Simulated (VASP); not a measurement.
# Ta5C in VASP: a series of runs

The runs below take Ta5C through single point, with PBE.

All numbers are computed with VASP 6.6.1; they aren't measurements. Logs are shortened: lines on timing, memory, paths and dates and some standing lists are left out, and cuts for length are marked.

## (1) The cell of the first run

The typed cell holds 6 atoms: a = 2.967 Å, b = 2.967 Å, c = 13.001 Å, α = 90.00°, β = 90.00°, γ = 120.00°.

The cell was generated, and may not be a known phase.

## (2) Single point, PBE

Contents of INCAR:

```
PREC = Accurate ; ENCUT = 520
EDIFF = 1E-6 ; ISMEAR = 0
SIGMA = 0.1 ; LREAL = F
LASPH = T ; NELM = 80
ALGO = Normal ; ISIF = 2
LWAVE = F ; LCHARG = T
GGA = PE ; LELF = T
LVHAR = T ; NBANDS = 38
```

Contents of KPOINTS:

```
Automatic mesh
0
Gamma
  6 6 1
```

Contents of POSCAR:

```
Ta5C
1.0
    2.9672036604      0.0000000000      0.0000000000
   -1.4836018302      2.5696737481      0.0000000000
    0.0000000000      0.0000000000     13.0009225225
Ta C
5 1
Direct
    0.3333333333      0.6666666667     -0.0567086104
    0.0000000000      0.0000000000      0.1401906946
    0.3333333333      0.6666666667      0.3333471976
    0.0000000000      0.0000000000      0.5264821985
    0.3333333333      0.6666666667      0.7233577378
    0.0000000000      0.0000000000      0.8333297619
```

Potentials or basis: VASP PAW PBE potentials, release 64 (Ta_pv, C).

Launch:

```console
cat potpaw_PBE.64/Ta_pv/POTCAR potpaw_PBE.64/C/POTCAR > POTCAR
mpirun -np 1 vasp_std > vasp.out
```

OUTCAR:

```text
PREC = Accurate
   ENCUT = 520
   EDIFF = 1E-6
   ISMEAR = 0
   LREAL = F
   LASPH = T
   NELM = 80
   ISIF = 2
   GGA = PE

 ion  position               nearest neighbor table
   1  0.333  0.667  0.943-   6 2.23   6 2.23   6 2.23   5 2.86   2 3.08   2 3.08   2 3.08
   2  0.000  0.000  0.140-   3 3.04   3 3.04   3 3.04   1 3.08   1 3.08   1 3.08
   3  0.333  0.667  0.333-   4 3.04   4 3.04   4 3.04   2 3.04   2 3.04   2 3.04
   4  0.000  0.000  0.526-   3 3.04   3 3.04   3 3.04   5 3.08   5 3.08   5 3.08
   5  0.333  0.667  0.723-   6 2.23   6 2.23   6 2.23   1 2.86   4 3.08   4 3.08   4 3.08
   6  0.000  0.000  0.833-   1 2.23   1 2.23   1 2.23   5 2.23   5 2.23   5 2.23

  LATTYP: Found a hexagonal cell.
 ALAT       =     2.9672036604
 C/A-ratio  =     4.3815403358

  Lattice vectors:

 A1 = (   2.9672036604,   0.0000000000,   0.0000000000)
 A2 = (  -1.4836018302,   2.5696737481,   0.0000000000)
 A3 = (   0.0000000000,   0.0000000000,  13.0009225225)

Analysis of symmetry for initial positions (statically):
=====================================================================
 Subroutine PRICEL returns:
 Original cell was already a primitive cell.

 Routine SETGRP: Setting up the symmetry group for a
 hexagonal supercell.

 Subroutine GETGRP returns: Found  6 space group operations
 (whereof  6 operations were pure point group operations)
 out of a pool of 24 trial point group operations.

The static configuration has the point symmetry C_3v.

Analysis of symmetry for dynamics (positions and initial velocities):
=====================================================================
 Subroutine PRICEL returns:
 Original cell was already a primitive cell.

 Routine SETGRP: Setting up the symmetry group for a
 hexagonal supercell.

 Subroutine GETGRP returns: Found  6 space group operations
 (whereof  6 operations were pure point group operations)
 out of a pool of 24 trial point group operations.

The dynamic configuration has the point symmetry C_3v.

 Subroutine INISYM returns: Found  6 space group operations
 (whereof  6 operations are pure point group operations),
 and found     1 'primitive' translations

----------------------------------------------------------------------------------------

                                     Primitive cell

  volume of cell :      99.1287

  direct lattice vectors                    reciprocal lattice vectors
     2.967203660  0.000000000  0.000000000     0.337017648  0.194577230  0.000000000
    -1.483601830  2.569673748  0.000000000     0.000000000  0.389154460  0.000000000
     0.000000000  0.000000000 13.000922522     0.000000000  0.000000000  0.076917619

  length of vectors
     2.967203660  2.967203660 13.000922522     0.389154460  0.389154460  0.076917619

  position of ions in fractional coordinates (direct lattice)
     0.333333333  0.666666667  0.943291390
     0.000000000  0.000000000  0.140190695
     0.333333333  0.666666667  0.333347198
     0.000000000  0.000000000  0.526482198
     0.333333333  0.666666667  0.723357738
     0.000000000  0.000000000  0.833329762

  ion indices of the primitive-cell ions
   primitive index   ion index
                 1           1
                 2           2
                 3           3
                 4           4
                 5           5
                 6           6

----------------------------------------------------------------------------------------

 KPOINTS: Automatic mesh

Automatic generation of k-mesh.
 Grid dimensions read from file:
 generate k-points for:    6    6    1

 Generating k-lattice:

  Cartesian coordinates                     Fractional coordinates (reciprocal lattice)
     0.056169608  0.032429538  0.000000000     0.166666667 -0.000000000  0.000000000
     0.000000000  0.064859077  0.000000000     0.000000000  0.166666667  0.000000000
     0.000000000  0.000000000  0.076917619     0.000000000  0.000000000  1.000000000

  Length of vectors
     0.064859077  0.064859077  0.076917619

  Shift w.r.t. Gamma in fractional coordinates (k-lattice)
     0.000000000  0.000000000  0.000000000

 Subroutine IBZKPT returns following result:
 ===========================================

 Found      7 irreducible k-points:

 Following reciprocal coordinates:
            Coordinates               Weight
  0.000000  0.000000  0.000000      1.000000
  0.166667  0.000000  0.000000      6.000000
  0.333333  0.000000  0.000000      6.000000
  0.500000  0.000000  0.000000      3.000000
  0.166667  0.166667  0.000000      6.000000
  0.333333  0.166667  0.000000     12.000000
  0.333333  0.333333  0.000000      2.000000
   k-points           NKPTS =      7   k-points in BZ     NKDIM =      7   number of bands    NBANDS=     38
   number of dos      NEDOS =    301   number of ions     NIONS =      6
   total plane-waves  NPLWV =  56448
   dimension x,y,z NGX =    24 NGY =   24 NGZ =   98
   dimension x,y,z NGXF=    48 NGYF=   48 NGZF=  196
   ions per type =               5   1
   NGX,Y,Z   is equivalent  to a cutoff of  13.45, 13.45, 12.53 a.u.
   NGXF,Y,Z  is equivalent  to a cutoff of  26.89, 26.89, 25.06 a.u.
 SYSTEM =  unknown system
   PREC   = accura    normal or accurate (medium, high low for compatibility)
   ISTART =      0    job   : 0-new  1-cont  2-samecut
   ICHARG =      2    charge: 1-file 2-atom 10-const
   ISPIN  =      1    spin polarized calculation?
   LNONCOLLINEAR =      F non collinear calculations
   LSORBIT =      F    spin-orbit coupling
   LASPH  =      T    aspherical Exc in radial PAW
   ENCUT  =  520.0 eV  38.22 Ry    6.18 a.u.   5.52  5.52 24.17*2*pi/ulx,y,z
   NELM   =     80;   NELMIN=  2; NELMDL= -5     # of ELM steps
   EDIFF  = 0.1E-05   stopping-criterion for ELM
   LREAL  =      F    real-space projection
[... 7 lines left out ...]
   TEBEG  =    0.0;   TEEND  =   0.0 temperature during run
   PSTRESS=    0.0 pullay stress
   NELECT =      59.0000    total number of electrons
   NUPDOWN=      -1.0000    fix difference up-down
   EMIN   =  10.00;   EMAX   =-10.00  energy-range for DOS
   EFERMI =   0.00;   METHOD = LEGACY
   ISMEAR =     0;   SIGMA  =   0.10  broadening in eV -4-tet -1-fermi 0-gaus
   EFERMI_NEDOS =   21; number of points for ismear=-14 and -15
   IALGO  =     38    algorithm
   IMIX   =      4    mixing-type and parameters
     AMIX     =   0.40;   BMIX     =  1.00
     AMIX_MAG =   1.60;   BMIX_MAG =  1.00
  volume/ion in A,a.u.               =      16.52       111.49
  Fermi-wavevector in a.u.,A,eV,Ry     =   1.377079  2.602303 25.801378  1.896348
  Thomas-Fermi vector in A             =   2.502266
   LORBIT       =      0    0 simple, 1 ext, 2 COOP (PROOUT), +10 PAW based schemes
   GGA     = PE    functional components
   LHFCALC =     F    Hartree Fock is set to
   AEXX    =    0.0000 exact exchange contribution
   IVDW    =     0    specifies the selected vdW correction
   LEPSILON=     F    determine dielectric tensor
   LRPA    =     F    only Hartree local field effects (RPA)
 non-spin polarized calculation
 Gauss-broadening in eV      SIGMA  =   0.10
  energy-cutoff  :      520.00
  volume of cell :       99.13
 maximum number of plane-waves:      2699
 NGX is ok and might be reduce to    24

 number of electron      59.0000000 magnetization

 Free energy of the ion-electron system (eV)
  ---------------------------------------------------
  ext. energy  EPLUGINS =         0.00000000
  ---------------------------------------------------
  free energy    TOTEN  =       -67.60761680 eV

  energy without entropy =      -67.56889758  energy(sigma->0) =      -67.58825719

 E-fermi :   5.7152     XC(G=0): -12.4752

 val. band max:        5.7011441480   @ k =   0.1667   0.1667   0.0000
 cond. band min:       5.8070634202   @ k =   0.3333   0.1667   0.0000
 fundamental gap:      0.1059192722
 Fermi energy:         5.7152283010

 k-point     1 :       0.0000    0.0000    0.0000
  band No.  band energies     occupation
      1     -28.8198      2.00000
      2     -28.6830      2.00000
      3     -28.3012      2.00000
      4     -28.2605      2.00000
      5     -28.0763      2.00000
      6     -28.0763      2.00000
[... 30 lines left out ...]
     37       7.5276      0.00000
     38       8.5530      0.00000

 k-point     2 :       0.1667    0.0000    0.0000
  band No.  band energies     occupation
      1     -28.7566      2.00000
      2     -28.6380      2.00000
      3     -28.3460      2.00000
      4     -28.3274      2.00000
      5     -28.2718      2.00000
      6     -28.1748      2.00000
[... 30 lines left out ...]
     37       7.3927      0.00000
     38       7.7831      0.00000

 k-point     3 :       0.3333    0.0000    0.0000
  band No.  band energies     occupation
      1     -28.7497      2.00000
      2     -28.7429      2.00000
      3     -28.6645      2.00000
      4     -28.5711      2.00000
      5     -28.5617      2.00000
      6     -28.4568      2.00000
[... 30 lines left out ...]
     37       9.4745      0.00000
     38       9.7665      0.00000

 k-point     4 :       0.5000    0.0000    0.0000
  band No.  band energies     occupation
      1     -28.9292      2.00000
      2     -28.9060      2.00000
      3     -28.8500      2.00000
      4     -28.7583      2.00000
      5     -28.7070      2.00000
      6     -28.4303      2.00000
[... 30 lines left out ...]
     37      10.9486      0.00000
     38      11.3423      0.00000

 k-point     5 :       0.1667    0.1667    0.0000
  band No.  band energies     occupation
      1     -28.6838      2.00000
      2     -28.6408      2.00000
      3     -28.5480      2.00000
      4     -28.5205      2.00000
      5     -28.4440      2.00000
      6     -28.4133      2.00000
[... 30 lines left out ...]
     37       9.0406      0.00000
     38       9.1293      0.00000

 k-point     6 :       0.3333    0.1667    0.0000
  band No.  band energies     occupation
      1     -28.8252      2.00000
      2     -28.8081      2.00000
      3     -28.7560      2.00000
      4     -28.6605      2.00000
      5     -28.6144      2.00000
      6     -28.4397      2.00000
[... 30 lines left out ...]
     37      10.0371      0.00000
     38      10.3005      0.00000

 k-point     7 :       0.3333    0.3333    0.0000
  band No.  band energies     occupation
      1     -28.7036      2.00000
      2     -28.7013      2.00000
      3     -28.6972      2.00000
      4     -28.6370      2.00000
      5     -28.6156      2.00000
      6     -28.5409      2.00000
[... 30 lines left out ...]
     37       9.7211      0.00000
     38       9.9247      0.00000

------------------------ aborting loop because EDIFF is reached ----------------------------------------

  FORCE on cell =-STRESS in cart. coord.  units (eV):
  Direction    XX          YY          ZZ          XY          YZ          ZX
  --------------------------------------------------------------------------------------
  -------------------------------------------------------------------------------------
  Total       -0.0174195     -0.0174195      0.1965719      0.0000000      0.0000000      0.0000000
  in kB       -0.2815442     -0.2815442      3.1771123      0.0000000      0.0000000      0.0000000
  external PRESSURE =       0.8713413 kB  Pullay stress =       0.0000000 kB

 VOLUME and BASIS-vectors are now :
 -----------------------------------------------------------------------------
  energy-cutoff  :      520.00
  volume of cell :       99.13
      direct lattice vectors                 reciprocal lattice vectors
     2.967203660  0.000000000  0.000000000     0.337017648  0.194577230  0.000000000
    -1.483601830  2.569673748  0.000000000     0.000000000  0.389154460  0.000000000
     0.000000000  0.000000000 13.000922522     0.000000000  0.000000000  0.076917619

 POSITION                                       TOTAL-FORCE (eV/Angst)
 -----------------------------------------------------------------------------------
     -0.00000      1.71312     12.26366         0.000000      0.000000      0.035544
      0.00000      0.00000      1.82261         0.000000     -0.000000      0.007813
     -0.00000      1.71312      4.33382        -0.000000      0.000000     -0.002078
      0.00000      0.00000      6.84475         0.000000      0.000000     -0.007915
     -0.00000      1.71312      9.40432        -0.000000      0.000000     -0.032615
      0.00000      0.00000     10.83406        -0.000000      0.000000     -0.000749
 -----------------------------------------------------------------------------------
    total drift:                                0.000000     -0.000000      0.000014

  FREE ENERGIE OF THE ION-ELECTRON SYSTEM (eV)
  ---------------------------------------------------
  free  energy   TOTEN  =       -67.6076168036 eV

  energy  without entropy=      -67.5688975819  energy(sigma->0) =      -67.58825719
```

It took 78 s on 1 thread of Intel Xeon Platinum 8488C (Sapphire Rapids), shared host; peak memory 0.22 GiB.

Results:

```
Free energy            : -67.6076 eV
Pressure               : 0.1 GPa
Largest force          : 0.036 eV/Å
Band gap on the k mesh : zero (an odd number of electrons rules out a gap without spin polarisation)
```

Forces on the atoms (eV/Å):
```
Ta   0.000  0.000  0.036
Ta   0.000  0.000  0.008
Ta   0.000  0.000 -0.002
Ta   0.000  0.000 -0.008
Ta   0.000  0.000 -0.033
C    0.000  0.000 -0.001
```

Stress tensor (GPa, compression positive):
```
-0.03  0.00  0.00
 0.00 -0.03  0.00
 0.00  0.00  0.32
```

Levels at points of the mesh, in eV from the Fermi level:
```csv
k point,band 26,band 27,band 28,band 29,band 30,band 31,band 32,band 33
"(0.00, 0.00, 0.00)",-0.30,-0.26,0.46,0.46,0.51,0.51,0.88,0.88
"(0.50, 0.00, 0.00)",-1.91,-1.02,-0.89,0.48,0.80,1.01,1.16,1.26
```

Caveat: the k points lie up to 0.48 Å⁻¹ apart, too coarse for converged energies and pressures of a metal; spin-orbit coupling is left out, which moves the levels of the heavy elements.

## (3) Single point, PBE

This run uses another cell than the first one, of 21.21 Å³/atom.

Contents of INCAR:

```
ALGO = Normal
EDIFF = 1E-6
ENCUT = 520
GGA = PE
ISIF = 2
ISMEAR = 0
LASPH = True
LCHARG = True
LELF = True
LREAL = False
LVHAR = True
LWAVE = False
NBANDS = 38
NELM = 100
PREC = Accurate
SIGMA = 0.1
```

Contents of KPOINTS:

```
k-points
0
Gamma
  6 6 1
```

Contents of POSCAR:

```
Ta5C
1.0
    3.1052587200      0.0000000000      0.0000000000
   -1.5526293600      2.6892329400      0.0000000000
    0.0000000000      0.0000000000     15.2387158500
Ta C
5 1
Direct
    0.3333333300      0.6666666700      0.0088206300
    0.0000000000      0.0000000000      0.1717319000
    0.3333333300      0.6666666700      0.3338604000
    0.0000000000      0.0000000000      0.4953868400
    0.3333333300      0.6666666700      0.6572485600
    0.0000000000      0.0000000000      0.8329506500
```

Potentials or basis: VASP PAW PBE potentials, release 64 (Ta_pv, C).

Launch:

```console
cat potpaw_PBE.64/Ta_pv/POTCAR potpaw_PBE.64/C/POTCAR > POTCAR
mpirun -np 1 vasp_std > vasp.out
```

OUTCAR:

```text
EDIFF = 1E-6
   ENCUT = 520
   GGA = PE
   ISIF = 2
   ISMEAR = 0
   LASPH = True
   LREAL = False
   NELM = 100
   PREC = Accurate

 ion  position               nearest neighbor table
   1  0.333  0.667  0.009-   2 3.06   2 3.06   2 3.06
   2  0.000  0.000  0.172-   3 3.05   3 3.05   3 3.05   1 3.06   1 3.06   1 3.06
   3  0.333  0.667  0.334-   4 3.05   4 3.05   4 3.05   2 3.05   2 3.05   2 3.05
[... 478 lines left out ...]
  -------------------------------------------------------------------------------------
  Total      -16.4291522    -16.4291522    -16.2661750      0.0000000      0.0000000      0.0000000
  in kB     -206.8479171   -206.8479176   -204.7959860      0.0000000      0.0000000      0.0000000
  external PRESSURE =    -206.1639402 kB  Pullay stress =       0.0000000 kB

 VOLUME and BASIS-vectors are now :
 -----------------------------------------------------------------------------
  energy-cutoff  :      520.00
  volume of cell :      127.25
      direct lattice vectors                 reciprocal lattice vectors
     3.105258720  0.000000000  0.000000000     0.322034359  0.185926623  0.000000000
    -1.552629360  2.689232940  0.000000000     0.000000000  0.371853247  0.000000000
     0.000000000  0.000000000 15.238715850     0.000000000  0.000000000  0.065622327

 POSITION                                       TOTAL-FORCE (eV/Angst)
 -----------------------------------------------------------------------------------
     -0.00000      1.79282      0.13442        -0.000000      0.000000     -1.526514
      0.00000      0.00000      2.61697         0.000000     -0.000000     -0.110051
     -0.00000      1.79282      5.08760         0.000000      0.000000     -0.037646
      0.00000      0.00000      7.54906         0.000000     -0.000000      0.087110
     -0.00000      1.79282     10.01562        -0.000000      0.000000      1.588126
      0.00000      0.00000     12.69310         0.000000      0.000000     -0.001025
 -----------------------------------------------------------------------------------
    total drift:                                0.000013     -0.000008      0.000068

  FREE ENERGIE OF THE ION-ELECTRON SYSTEM (eV)
  ---------------------------------------------------
  free  energy   TOTEN  =       -59.6638523746 eV

  energy  without entropy=      -59.6201999950  energy(sigma->0) =      -59.64202618
```

OSZICAR:

```text
N       E                     dE             d eps       ncg     rms          rms(c)
DAV:   1     0.556323249196E+03    0.55632E+03   -0.32123E+04   532   0.153E+03
DAV:   2    -0.363495604621E+02   -0.59267E+03   -0.58017E+03   576   0.450E+02
DAV:   3    -0.626884225395E+02   -0.26339E+02   -0.24913E+02   696   0.802E+01
[... 12 lines left out ...]
DAV:  16    -0.596639007646E+02   -0.32611E-04   -0.11186E-03   688   0.200E-01    0.535E-02
DAV:  17    -0.596638716447E+02    0.29120E-04   -0.11298E-04   704   0.602E-02    0.317E-02
DAV:  18    -0.596638535269E+02    0.18118E-04   -0.60853E-05   736   0.408E-02    0.826E-03
DAV:  19    -0.596638521745E+02    0.13525E-05   -0.51486E-06   556   0.966E-03    0.258E-03
DAV:  20    -0.596638523746E+02   -0.20013E-06   -0.44853E-07   338   0.348E-03
   1 F= -.59663852E+02 E0= -.59642026E+02  d E =-.436524E-01
```

It took 97 s on 1 thread of Intel Xeon Platinum 8488C (Sapphire Rapids), shared host; peak memory 0.24 GiB.

Results:

| Property | Result |
| --- | --- |
| Free energy | -59.6639 eV |
| Pressure | -20.6 GPa |
| Largest force | 1.588 eV/Å |
| Band gap on the k mesh | zero (an odd number of electrons rules out a gap without spin polarisation) |

Forces on the atoms (eV/Å):
```
Ta   0.000  0.000 -1.527
Ta   0.000  0.000 -0.110
Ta   0.000  0.000 -0.038
Ta   0.000  0.000  0.087
Ta   0.000  0.000  1.588
C    0.000  0.000 -0.001
```

Stress tensor (GPa, compression positive):
```
-20.68   0.00   0.00
  0.00 -20.68   0.00
  0.00   0.00 -20.48
```

Levels at points of the mesh, in eV from the Fermi level:
| k point | band 25 | band 26 | band 27 | band 28 | band 29 | band 30 | band 31 | band 32 | band 33 | band 34 |
| --- | --- | --- | --- | --- | --- | --- | --- | --- | --- | --- |
| (0.00, 0.00, 0.00) | 0.08 | 0.22 | 0.22 | 0.22 | 0.22 | 0.34 | 0.34 | 0.40 | 0.57 | 0.57 |
| (0.50, 0.00, 0.00) | -1.87 | -1.58 | -1.14 | 0.21 | 0.26 | 0.45 | 0.72 | 0.80 | 0.88 | 1.60 |

Caveat: the k points lie up to 0.41 Å⁻¹ apart, too coarse for converged energies and pressures of a metal; spin-orbit coupling is left out, which moves the levels of the heavy elements; forces of over 1 eV/Å act on the atoms, so gaps and moduli don't describe the material at rest.

The gap in the log of VASP goes by the Fermi energy; the results here count the filled bands.